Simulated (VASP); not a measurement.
# MoSeS in VASP: notebook

The runs below take MoSeS through single point, with PBE, r2SCAN.

Everything below comes from runs of VASP 6.6.1. Logs are shortened: lines on timing, memory, paths and dates and some standing lists are left out, and cuts for length are marked.

## Step 1: The cell of the first run

The cell holds a slab with vacuum, 3 atoms: a = 3.250 Å, b = 3.250 Å, c = 30.775 Å, α = 90.00°, β = 90.00°, γ = 120.00°.

## Step 2: Single point, PBE

INCAR reads:

```
SYSTEM = MoSeS
PREC = Accurate
ENCUT = 400
EDIFF = 1E-6
ISMEAR = 0
SIGMA = 0.01
LREAL = .FALSE.
LASPH = .TRUE.
NELM = 120
ALGO = Normal
ISIF = 2
LWAVE = .FALSE.
LCHARG = .TRUE.
LDIPOL = .TRUE.
IDIPOL = 3
DIPOL = 0.5 0.5 0.292
GGA = PE
LELF = .TRUE.
LVHAR = .TRUE.
LVACPOTAV = .TRUE.
NBANDS = 20
GGA_COMPAT = .FALSE.
NELMDL = -8
```

KPOINTS reads:

```
regular mesh
0
G
  12 12 1
  0 0 0
```

POSCAR reads:

```
MoSeS
1.0
    3.2501244240      0.0000000000      0.0000000000
   -1.6250622120      2.8146903166      0.0000000000
    0.0000000000      0.0000000000     30.7751202832
Mo S Se
1 1 1
Direct
    0.3333333333      0.6666666667      0.2942617309
    0.6666666667      0.3333333333      0.3436289251
    0.6666666667      0.3333333333      0.2394414145
```

Potentials or basis: VASP PAW PBE potentials, release 64 (Mo_sv, S, Se).

On the command line:

```sh
$ cat potpaw_PBE.64/Mo_sv/POTCAR potpaw_PBE.64/S/POTCAR potpaw_PBE.64/Se/POTCAR > POTCAR
$ mpirun -np 1 vasp_std > vasp.out
```

OUTCAR:

```text
SYSTEM = MoSeS
   PREC = Accurate
   ENCUT = 400
   EDIFF = 1E-6
   ISMEAR = 0
   LREAL = .FALSE.
   LASPH = .TRUE.
   NELM = 120
   ISIF = 2
   GGA = PE
   NELMDL = -8

 ion  position               nearest neighbor table
   1  0.333  0.667  0.294-   2 2.41   2 2.41   2 2.41   3 2.52   3 2.52   3 2.52
   2  0.667  0.333  0.344-   1 2.41   1 2.41   1 2.41
   3  0.667  0.333  0.239-   1 2.52   1 2.52   1 2.52

  LATTYP: Found a hexagonal cell.
 ALAT       =     3.2501244240
 C/A-ratio  =     9.4689052690

  Lattice vectors:

 A1 = (   3.2501244240,   0.0000000000,   0.0000000000)
 A2 = (  -1.6250622120,   2.8146903166,   0.0000000000)
 A3 = (   0.0000000000,   0.0000000000,  30.7751202832)

Analysis of symmetry for initial positions (statically):
=====================================================================
 Subroutine PRICEL returns:
 Original cell was already a primitive cell.

 Routine SETGRP: Setting up the symmetry group for a
 hexagonal supercell.

 Subroutine GETGRP returns: Found  6 space group operations
 (whereof  6 operations were pure point group operations)
 out of a pool of 24 trial point group operations.

The static configuration has the point symmetry C_3v.

Analysis of symmetry for dynamics (positions and initial velocities):
=====================================================================
 Subroutine PRICEL returns:
 Original cell was already a primitive cell.

 Routine SETGRP: Setting up the symmetry group for a
 hexagonal supercell.

 Subroutine GETGRP returns: Found  6 space group operations
 (whereof  6 operations were pure point group operations)
 out of a pool of 24 trial point group operations.

The dynamic configuration has the point symmetry C_3v.

 Subroutine INISYM returns: Found  6 space group operations
 (whereof  6 operations are pure point group operations),
 and found     1 'primitive' translations

----------------------------------------------------------------------------------------

                                     Primitive cell

  volume of cell :     281.5337

  direct lattice vectors                    reciprocal lattice vectors
     3.250124424  0.000000000  0.000000000     0.307680528  0.177639436  0.000000000
    -1.625062212  2.814690317  0.000000000     0.000000000  0.355278872  0.000000000
     0.000000000  0.000000000 30.775120283     0.000000000  0.000000000  0.032493780

  length of vectors
     3.250124424  3.250124424 30.775120283     0.355278872  0.355278872  0.032493780

  position of ions in fractional coordinates (direct lattice)
     0.333333333  0.666666667  0.294261731
     0.666666667  0.333333333  0.343628925
     0.666666667  0.333333333  0.239441414

  ion indices of the primitive-cell ions
   primitive index   ion index
                 1           1
                 2           2
                 3           3

----------------------------------------------------------------------------------------

 KPOINTS: regular mesh

Automatic generation of k-mesh.
 Grid dimensions read from file:
 generate k-points for:   12   12    1

 Generating k-lattice:

  Cartesian coordinates                     Fractional coordinates (reciprocal lattice)
     0.025640044  0.014803286  0.000000000     0.083333333  0.000000000  0.000000000
     0.000000000  0.029606573  0.000000000     0.000000000  0.083333333  0.000000000
     0.000000000  0.000000000  0.032493780     0.000000000  0.000000000  1.000000000

  Length of vectors
     0.029606573  0.029606573  0.032493780

  Shift w.r.t. Gamma in fractional coordinates (k-lattice)
     0.000000000  0.000000000  0.000000000

 Subroutine IBZKPT returns following result:
 ===========================================

 Found     19 irreducible k-points:

 Following reciprocal coordinates:
            Coordinates               Weight
  0.000000  0.000000  0.000000      1.000000
  0.083333  0.000000  0.000000      6.000000
  0.166667  0.000000  0.000000      6.000000
  0.250000 -0.000000  0.000000      6.000000
  0.333333 -0.000000  0.000000      6.000000
  0.416667  0.000000  0.000000      6.000000
[... 11 lines left out ...]
  0.333333  0.250000  0.000000     12.000000
  0.333333  0.333333  0.000000      2.000000
   k-points           NKPTS =     19   k-points in BZ     NKDIM =     19   number of bands    NBANDS=     20
   number of dos      NEDOS =    301   number of ions     NIONS =      3
   total plane-waves  NPLWV = 120960
   dimension x,y,z NGX =    24 NGY =   24 NGZ =  210
   dimension x,y,z NGXF=    48 NGYF=   48 NGZF=  420
   ions per type =               1   1   1
   NGX,Y,Z   is equivalent  to a cutoff of  12.28, 12.28, 11.34 a.u.
   NGXF,Y,Z  is equivalent  to a cutoff of  24.55, 24.55, 22.69 a.u.
 SYSTEM =  MoSeS
   PREC   = accura    normal or accurate (medium, high low for compatibility)
   ISTART =      0    job   : 0-new  1-cont  2-samecut
   ICHARG =      2    charge: 1-file 2-atom 10-const
   ISPIN  =      1    spin polarized calculation?
   LNONCOLLINEAR =      F non collinear calculations
   LSORBIT =      F    spin-orbit coupling
   LASPH  =      T    aspherical Exc in radial PAW
   ENCUT  =  400.0 eV  29.40 Ry    5.42 a.u.   5.30  5.30 50.19*2*pi/ulx,y,z
   NELM   =    120;   NELMIN=  2; NELMDL= -8     # of ELM steps
   EDIFF  = 0.1E-05   stopping-criterion for ELM
   LREAL  =      F    real-space projection
   EDIFFG = 0.1E-04   stopping-criterion for IOM
   NSW    =      0    number of steps for IOM
   IBRION =     -1    ionic relax: 0-MD 1-quasi-New 2-CG
   NFREE  =      0    steps in history (QN), initial steepest desc. (CG)
   ISIF   =      2    stress and relaxation
   ISYM   =      2    0-nonsym 1-usesym 2-fastsym
   POTIM  = 0.5000    time-step for ionic-motion
   TEBEG  =    0.0;   TEEND  =   0.0 temperature during run
   PSTRESS=    0.0 pullay stress
   NELECT =      26.0000    total number of electrons
   NUPDOWN=      -1.0000    fix difference up-down
   EMIN   =  10.00;   EMAX   =-10.00  energy-range for DOS
   EFERMI =   0.00;   METHOD = LEGACY
   ISMEAR =     0;   SIGMA  =   0.01  broadening in eV -4-tet -1-fermi 0-gaus
   EFERMI_NEDOS =   21; number of points for ismear=-14 and -15
   IALGO  =     38    algorithm
   IMIX   =      4    mixing-type and parameters
     AMIX     =   0.40;   BMIX     =  1.00
     AMIX_MAG =   1.60;   BMIX_MAG =  1.00
  volume/ion in A,a.u.               =      93.84       633.29
  Fermi-wavevector in a.u.,A,eV,Ry     =   0.739984  1.398368  7.450234  0.547577
  Thomas-Fermi vector in A             =   1.834278
   LORBIT       =      0    0 simple, 1 ext, 2 COOP (PROOUT), +10 PAW based schemes
   GGA     = PE    functional components
   LHFCALC =     F    Hartree Fock is set to
   AEXX    =    0.0000 exact exchange contribution
   IVDW    =     0    specifies the selected vdW correction
   LEPSILON=     F    determine dielectric tensor
   LRPA    =     F    only Hartree local field effects (RPA)
 non-spin polarized calculation
 Gauss-broadening in eV      SIGMA  =   0.01
  energy-cutoff  :      400.00
  volume of cell :      281.53
 maximum number of plane-waves:      5155
 NGX is ok and might be reduce to    24
   NGX = 11   NGY = 11   NGZ =101

 number of electron      26.0000004 magnetization

 dipolmoment           0.000000      0.000000      0.036345 electrons x Angstroem

 Free energy of the ion-electron system (eV)
  ---------------------------------------------------
  ext. energy  EPLUGINS =         0.00000000
  ---------------------------------------------------
  free energy    TOTEN  =       -20.88670183 eV

  energy without entropy =      -20.88670183  energy(sigma->0) =      -20.88670183

 E-fermi :  -3.1095     XC(G=0):  -2.5509

 val. band max:       -3.1780581029   @ k =   0.0000   0.0000   0.0000
 cond. band min:      -1.6715886638   @ k =   0.3333   0.3333   0.0000
 fundamental gap:      1.5064694391
 Fermi energy:        -3.1094638774

 k-point     1 :       0.0000    0.0000    0.0000
  band No.  band energies     occupation
      1     -64.0251      2.00000
      2     -38.1751      2.00000
      3     -37.9941      2.00000
      4     -37.9941      2.00000
      5     -17.4247      2.00000
      6     -16.0921      2.00000
[... 12 lines left out ...]
     19       2.2458      0.00000
     20       2.3726      0.00000

 k-point     2 :       0.0833    0.0000    0.0000
  band No.  band energies     occupation
      1     -64.0232      2.00000
      2     -38.1709      2.00000
      3     -38.0150      2.00000
      4     -37.9990      2.00000
      5     -17.3273      2.00000
      6     -16.0455      2.00000
[... 12 lines left out ...]
     19       2.3986      0.00000
     20       2.5270      0.00000

 k-point     3 :       0.1667    0.0000    0.0000
  band No.  band energies     occupation
      1     -64.0180      2.00000
      2     -38.1597      2.00000
      3     -38.0712      2.00000
      4     -38.0120      2.00000
      5     -17.0491      2.00000
      6     -15.9133      2.00000
[... 12 lines left out ...]
     19       2.8001      0.00000
     20       2.9191      0.00000

 k-point     4 :       0.2500   -0.0000    0.0000
  band No.  band energies     occupation
      1     -64.0108      2.00000
      2     -38.1469      2.00000
      3     -38.1440      2.00000
      4     -38.0295      2.00000
      5     -16.6342      2.00000
      6     -15.7191      2.00000
[... 12 lines left out ...]
     19       3.4359      0.00000
     20       3.5034      0.00000

 k-point     5 :       0.3333   -0.0000    0.0000
  band No.  band energies     occupation
      1     -64.0037      2.00000
      2     -38.2217      2.00000
      3     -38.1286      2.00000
      4     -38.0470      2.00000
      5     -16.1644      2.00000
      6     -15.5051      2.00000
[... 12 lines left out ...]
     19       4.1101      0.00000
     20       4.3371      0.00000

 k-point     6 :       0.4167    0.0000    0.0000
  band No.  band energies     occupation
      1     -63.9984      2.00000
      2     -38.2759      2.00000
      3     -38.1172      2.00000
      4     -38.0598      2.00000
      5     -15.7714      2.00000
      6     -15.3309      2.00000
[... 12 lines left out ...]
     19       4.2546      0.00000
     20       4.4598      0.00000

 k-point     7 :       0.5000   -0.0000    0.0000
  band No.  band energies     occupation
      1     -63.9965      2.00000
      2     -38.2957      2.00000
      3     -38.1131      2.00000
      4     -38.0645      2.00000
      5     -15.6143      2.00000
      6     -15.2612      2.00000
[... 12 lines left out ...]
     19       4.5195      0.00000
     20       4.6766      0.00000
[... 162 lines left out ...]
 k-point    15 :       0.3333    0.1667    0.0000
  band No.  band energies     occupation
      1     -63.9965      2.00000
      2     -38.2580      2.00000
      3     -38.1130      2.00000
      4     -38.1030      2.00000
      5     -15.6358      2.00000
      6     -15.2536      2.00000
[... 12 lines left out ...]
     19       4.8202      0.00000
     20       5.3530      0.00000

 k-point    16 :       0.4167    0.1667    0.0000
  band No.  band energies     occupation
      1     -63.9949      2.00000
      2     -38.2712      2.00000
      3     -38.1112      2.00000
      4     -38.1094      2.00000
      5     -15.4988      2.00000
      6     -15.1887      2.00000
[... 12 lines left out ...]
     19       5.3804      0.00000
     20       5.8393      0.00000

 k-point    17 :       0.2500    0.2500    0.0000
  band No.  band energies     occupation
      1     -63.9965      2.00000
      2     -38.2402      2.00000
      3     -38.1212      2.00000
      4     -38.1130      2.00000
      5     -15.6430      2.00000
      6     -15.2509      2.00000
[... 12 lines left out ...]
     19       4.7676      0.00000
     20       5.1688      0.00000

 k-point    18 :       0.3333    0.2500    0.0000
  band No.  band energies     occupation
      1     -63.9939      2.00000
      2     -38.2442      2.00000
      3     -38.1511      2.00000
      4     -38.1073      2.00000
      5     -15.4317      2.00000
      6     -15.1452      2.00000
[... 12 lines left out ...]
     19       4.6774      0.00000
     20       5.7730      0.00000

 k-point    19 :       0.3333    0.3333    0.0000
  band No.  band energies     occupation
      1     -63.9929      2.00000
      2     -38.2222      2.00000
      3     -38.1857      2.00000
      4     -38.1052      2.00000
      5     -15.3561      2.00000
      6     -15.1026      2.00000
[... 12 lines left out ...]
     19       4.0003      0.00000
     20       6.1879      0.00000

------------------------ aborting loop because EDIFF is reached ----------------------------------------

  FORCE on cell =-STRESS in cart. coord.  units (eV):
  Direction    XX          YY          ZZ          XY          YZ          ZX
  --------------------------------------------------------------------------------------
  -------------------------------------------------------------------------------------
  Total        0.2110608      0.2110608      0.6720701      0.0000000      0.0000000      0.0000000
  in kB        1.2011237      1.2011237      3.8246772      0.0000000      0.0000000      0.0000000
  external PRESSURE =       2.0756415 kB  Pullay stress =       0.0000000 kB

 VOLUME and BASIS-vectors are now :
 -----------------------------------------------------------------------------
  energy-cutoff  :      400.00
  volume of cell :      281.53
      direct lattice vectors                 reciprocal lattice vectors
     3.250124424  0.000000000  0.000000000     0.307680528  0.177639436  0.000000000
    -1.625062212  2.814690317  0.000000000     0.000000000  0.355278872  0.000000000
     0.000000000  0.000000000 30.775120283     0.000000000  0.000000000  0.032493780

 POSITION                                       TOTAL-FORCE (eV/Angst)
 -----------------------------------------------------------------------------------
     -0.00000      1.87646      9.05594         0.000000      0.000000      0.142740
      1.62506      0.93823     10.57522        -0.000000      0.000000      0.173060
      1.62506      0.93823      7.36884        -0.000000      0.000000     -0.315801
 -----------------------------------------------------------------------------------
    total drift:                                0.000000     -0.000000     -0.000048

  FREE ENERGIE OF THE ION-ELECTRON SYSTEM (eV)
  ---------------------------------------------------
  free  energy   TOTEN  =       -20.8867018340 eV

  energy  without entropy=      -20.8867018340  energy(sigma->0) =      -20.88670183

 vacuum level on the upper side and lower side of the slab         2.801         2.083
```

Run time: 4.9 min. Hardware: 1 thread of Intel Xeon 8259CL, shared host; peak memory 0.36 GiB.

Results:

```yaml
Free_energy: -20.8867 eV
Largest_force: 0.316 eV/Å
Band_gap_on_the_k_mesh: 1.51 eV (least direct gap 1.55 eV)
```

Forces in eV/Å, atoms in the order of the input:
```
Mo   0.000  0.000  0.143
S    0.000  0.000  0.173
Se   0.000  0.000 -0.316
```

## Step 3: Single point, r2SCAN

POSCAR is that of step 2.

INCAR.step1 reads:

```
SYSTEM = MoSeS
PREC = Accurate
ENCUT = 440
ISMEAR = 0
SIGMA = 0.01
LREAL = .False.
LASPH = .True.
NELM = 120
LDIPOL = .True.
IDIPOL = 3
DIPOL = 0.5 0.5 0.292
NBANDS = 20
GGA = PE
ALGO = Normal
EDIFF = 1E-5
LWAVE = .True.
LCHARG = .False.
GGA_COMPAT = .False.
NELMDL = -8
```

INCAR.step2 reads:

```
SYSTEM = MoSeS
PREC = Accurate
ENCUT = 440
EDIFF = 1E-6
ISMEAR = 0
SIGMA = 0.01
LREAL = .False.
LASPH = .True.
NELM = 120
ALGO = Normal
ISIF = 2
LWAVE = .False.
LCHARG = .True.
LDIPOL = .True.
IDIPOL = 3
DIPOL = 0.5 0.5 0.292
METAGGA = R2SCAN
LMIXTAU = .True.
LELF = .True.
LVHAR = .True.
LVACPOTAV = .True.
NBANDS = 20
ISTART = 1
GGA_COMPAT = .False.
```

KPOINTS reads:

```
Automatic mesh
0
Gamma
  12 12 1
  0 0 0
```

Potentials or basis: VASP PAW PBE potentials, release 64 (Mo_sv, S, Se).

On the command line:

```sh
$ cat potpaw_PBE.64/Mo_sv/POTCAR potpaw_PBE.64/S/POTCAR potpaw_PBE.64/Se/POTCAR > POTCAR
$ cp INCAR.step1 INCAR
$ mpirun -np 1 vasp_std > vasp.out
$ cp INCAR.step2 INCAR
$ mpirun -np 1 vasp_std > vasp.out
```

Wall time 16 min (1 thread of Intel Xeon 8259CL, shared host); peak memory 0.44 GiB.

Results (log left out):

* Free energy: -50.9207 eV
* Largest force: 0.039 eV/Å
* Band gap on the k mesh: 1.58 eV (least direct gap 1.65 eV)
* Ionisation potential of the upper face: 6.17 eV

Forces in eV/Å, atoms in the order of the input:
```
Mo   0.000  0.000  0.037
S    0.000  0.000  0.002
Se   0.000  0.000 -0.039
```

Levels at points of the mesh, in eV from the valence-band top:
```tsv
k point	band 10	band 11	band 12	band 13	band 14	band 15	band 16	band 17
(0.00, 0.00, 0.00)	-2.01	-1.40	-1.40	0.00	2.93	2.93	3.26	3.26
(0.50, 0.00, 0.00)	-3.23	-2.02	-0.96	-0.68	2.15	2.60	3.97	4.39
```

Caveat: the PAW data sets were made with another functional, which shifts forces and pressure a little.
